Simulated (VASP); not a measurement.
# Gd (P6_3/mmc) in VASP: a series of runs, part 2 of 2

VASP 6.6.1. Earlier steps stand in the parts before.

**4. Single point, PBE, collinear spin, ferromagnetic start**

This run uses another cell than the first one, of 33.10 Å³/atom.

Input file INCAR:

```
ALGO = All ; EDIFF = 1E-6
ENCUT = 690 ; GGA = PE
GGA_COMPAT = False ; ISEARCH = 1
ISIF = 2 ; ISMEAR = 0
ISPIN = 2 ; KPAR = 4
LASPH = True ; LCHARG = False
LMAXMIX = 6 ; LORBIT = 11
LREAL = False ; LWAVE = False
MAGMOM = 7 7 ; NBANDS = 29
NELM = 300 ; PREC = Accurate
SIGMA = 0.015
```

Input file KPOINTS:

```
k-points
0
Gamma
  8 8 5
```

Input file POSCAR:

```
Gd
1.0
    3.6360000000      0.0000000000      0.0000000000
   -1.8180000000      3.1488683682      0.0000000000
    0.0000000000      0.0000000000      5.7826000000
Gd
2
Direct
    0.6666666667      0.3333333333      0.7500000000
    0.3333333333      0.6666666667      0.2500000000
```

Potentials or basis: VASP PAW PBE potentials, release 64 (Gd).

On the command line:

```console
> cat potpaw_PBE.64/Gd/POTCAR > POTCAR
> mpirun -np 4 vasp_std > vasp.out
```

OUTCAR:

```text
EDIFF = 1E-6
   ENCUT = 690
   GGA = PE
   ISIF = 2
   ISMEAR = 0
   ISPIN = 2
   LASPH = True
   LORBIT = 11
   LREAL = False
   NELM = 300
   PREC = Accurate

 ion  position               nearest neighbor table
   1  0.667  0.333  0.750-
   2  0.333  0.667  0.250-

  LATTYP: Found a hexagonal cell.
 ALAT       =     3.6360000000
 C/A-ratio  =     1.5903740374

  Lattice vectors:
[... 1755 lines left out ...]
  in kB        4.6214045      4.6214045      8.0818547     -0.0000000      0.0000000      0.0000000
  external PRESSURE =       5.7748879 kB  Pullay stress =       0.0000000 kB

 VOLUME and BASIS-vectors are now :
 -----------------------------------------------------------------------------
  energy-cutoff  :      690.00
  volume of cell :       66.21
      direct lattice vectors                 reciprocal lattice vectors
     3.636000000  0.000000000  0.000000000     0.275027503  0.158787203  0.000000000
    -1.818000000  3.148868368  0.000000000     0.000000000  0.317574405  0.000000000
     0.000000000  0.000000000  5.782600000     0.000000000  0.000000000  0.172932591

 POSITION                                       TOTAL-FORCE (eV/Angst)
 -----------------------------------------------------------------------------------
      1.81800      1.04962      4.33695         0.000000     -0.000000      0.000000
     -0.00000      2.09925      1.44565        -0.000000      0.000000      0.000000
 -----------------------------------------------------------------------------------
    total drift:                                0.000000     -0.000000      0.000000

  FREE ENERGIE OF THE ION-ELECTRON SYSTEM (eV)
  ---------------------------------------------------
  free  energy   TOTEN  =       -23.4206378194 eV

  energy  without entropy=      -23.4204303630  energy(sigma->0) =      -23.42053409

 total charge

# of ion       s       p       d       f       tot
--------------------------------------------------
    1        2.074   5.569   0.570   6.977  15.190
    2        2.074   5.569   0.570   6.977  15.190
--------------------------------------------------
tot          4.149  11.138   1.140  13.954  30.380

 magnetization (x)

# of ion       s       p       d       f       tot
--------------------------------------------------
    1        0.004  -0.052   0.206   6.827   6.984
    2        0.004  -0.052   0.206   6.827   6.984
--------------------------------------------------
tot          0.008  -0.105   0.412  13.653  13.968
```

OSZICAR:

```text
N       E                     dE             d eps       ncg     rms           ort
DAV:   1     0.277225418498E+03    0.27723E+03   -0.16413E+04   870   0.882E+03
DAV:   2     0.505307346349E+02   -0.22669E+03   -0.20130E+03   870   0.438E+02
DAV:   3    -0.882880220246E+01   -0.59360E+02   -0.55500E+02   870   0.207E+02
[... 14 lines left out ...]
CGA:  65    -0.234206321635E+02   -0.22338E-05   -0.22483E-05   870   0.484E-05  -0.423E-06
CGA:  66    -0.234206340140E+02   -0.18505E-05   -0.18512E-05   870   0.417E-05  -0.120E-06
CGA:  67    -0.234206354929E+02   -0.14789E-05   -0.14814E-05   870   0.311E-05   0.534E-07
CGA:  68    -0.234206368564E+02   -0.13635E-05   -0.13691E-05   870   0.282E-05  -0.200E-06
CGA:  69    -0.234206378194E+02   -0.96297E-06   -0.95869E-06   870   0.228E-05  -0.746E-07
   1 F= -.23420638E+02 E0= -.23420534E+02  d E =-.207456E-03  mag=    15.1896
```

Wall time 5.5 min (4 MPI ranks of Intel Xeon Platinum 8259CL at 2.50GHz (Skylake/Cascade Lake), shared host); peak memory 0.47 GiB.

Results:

```
Free energy                                           : -23.4206 eV
Pressure                                              : 0.6 GPa
Net moment                                            : 15.19 μB per cell
Site moments                                          : Gd +6.98 μB
Valence electrons inside the program's atomic spheres : Gd 15.19
```

Levels at points of the mesh, in eV from the Fermi level:
Spin up:
```
           k point  band 23  band 24  band 25  band 26  band 27  band 28  band 29
(0.00, 0.00, 0.00)    -4.81    -2.49     1.04     1.33     1.33     1.51     2.04
(0.50, 0.00, 0.00)    -2.17    -1.74    -1.30    -0.11     1.06     1.08     1.77
```
Spin down:
| k point | band 6 | band 7 | band 8 | band 9 | band 10 | band 11 | band 12 | band 13 | band 14 | band 15 |
| --- | --- | --- | --- | --- | --- | --- | --- | --- | --- | --- |
| (0.00, 0.00, 0.00) | -19.97 | -19.97 | -19.96 | -4.20 | -1.46 | 0.31 | 0.34 | 0.40 | 0.45 | 0.45 |
| (0.50, 0.00, 0.00) | -20.28 | -20.18 | -20.07 | -1.09 | -0.93 | -0.61 | 0.35 | 0.40 | 0.47 | 0.47 |

Caveat: spin-orbit coupling is left out, which moves the levels of the heavy elements; semilocal functionals describe open f shells poorly, which spoils levels, moments and volumes.

**5. Single point, BLYP, collinear spin, ferromagnetic start**

This run uses another cell than the first one, of 34.82 Å³/atom.

Input file INCAR:

```
SYSTEM = Gd
PREC = Accurate
ENCUT = 520
EDIFF = 1E-6
ISMEAR = -1
SIGMA = 0.05
LREAL = .FALSE.
LASPH = .TRUE.
NELM = 150
ALGO = Fast
ISIF = 2
LWAVE = .FALSE.
LCHARG = .FALSE.
ISPIN = 2
MAGMOM = 7 7
LORBIT = 11
LMAXMIX = 6
GGA = B5
ALDAX = 1.0
AGGAX = 1.0
AGGAC = 1.0
ALDAC = 0.0
NBANDS = 29
```

Input file KPOINTS:

```
Automatic mesh
0
G
  8 8 5
  0 0 0
```

Input file POSCAR:

```
Gd
1.0
    3.6937290068      0.0000000000      0.0000000000
   -1.8468645034      3.1988631546      0.0000000000
    0.0000000000      0.0000000000      5.8946404107
Gd
2
Direct
    0.6666666667      0.3333333333      0.7500000000
    0.3333333333      0.6666666667      0.2500000000
```

On the command line:

```console
> cat potpaw_PBE.64/Gd/POTCAR > POTCAR
> mpirun -np 1 vasp_std > vasp.out
```

It took 31 min on 1 thread of Intel Xeon Platinum 8488C (Sapphire Rapids), shared host; peak memory 0.28 GiB.

It converged, with:

| Quantity | Value |
| --- | --- |
| Free energy | -21.0756 eV |
| Pressure | 0.0 GPa |
| Net moment | 14.93 μB per cell |
| Site moments | Gd +6.92 μB |
| Valence electrons inside the program's atomic spheres | Gd 15.21 |

Levels at points of the mesh, in eV from the Fermi level:
Spin up:
```
           k point  band 24  band 25  band 26  band 27  band 28  band 29
(0.00, 0.00, 0.00)    -2.25     1.16     1.33     1.33     1.46     1.90
(0.50, 0.00, 0.00)    -1.52    -1.10     0.06     1.10     1.14     1.75
```
Spin down:
```
           k point  band 8  band 9  band 10  band 11  band 12  band 13
(0.00, 0.00, 0.00)  -20.08   -4.10    -1.47     0.24     0.27     0.32
(0.50, 0.00, 0.00)  -20.18   -1.13    -0.87    -0.56     0.28     0.34
```

Caveat: the PAW data sets were made with another functional, which shifts forces and pressure a little; spin-orbit coupling is left out, which moves the levels of the heavy elements; semilocal functionals describe open f shells poorly, which spoils levels, moments and volumes. The state reached can hang on the start; a lower one may exist.

**6. The runs side by side**

```csv
level,cell,cutoff (eV),smearing,second try,gap on the mesh (eV),pressure (GPa),moment (μB)
PBE,"a = 3.707, b = 3.707, c = 5.896 Å, angles 90.0, 90.0, 120.0°, 2 atoms",520,fermi-dirac 0.05 eV,-,none,-1.4,15.26
PBE,"a = 3.660, b = 3.660, c = 5.821 Å, angles 90.0, 90.0, 120.0°, 2 atoms",520,fermi-dirac 0.05 eV,-,none,-0.3,15.25
PBE,"a = 3.636, b = 3.636, c = 5.783 Å, angles 90.0, 90.0, 120.0°, 2 atoms",690,gaussian 0.015 eV,not_converged,none,0.6,15.19
BLYP,"a = 3.694, b = 3.694, c = 5.895 Å, angles 90.0, 90.0, 120.0°, 2 atoms",520,fermi-dirac 0.05 eV,-,none,0.0,14.93
```

Alike in all rows: task single point; potentials or basis VASP PAW PBE potentials, release 64 (Gd); spin collinear, ferromagnetic start; k mesh 8 × 8 × 5.

Caveats: spin-orbit coupling is left out, which moves the levels of the heavy elements; semilocal functionals describe open f shells poorly, which spoils levels, moments and volumes; the PAW data sets were made with another functional, which shifts forces and pressure a little (at least some runs).

Absolute energies hang on the potentials; compare differences alone.
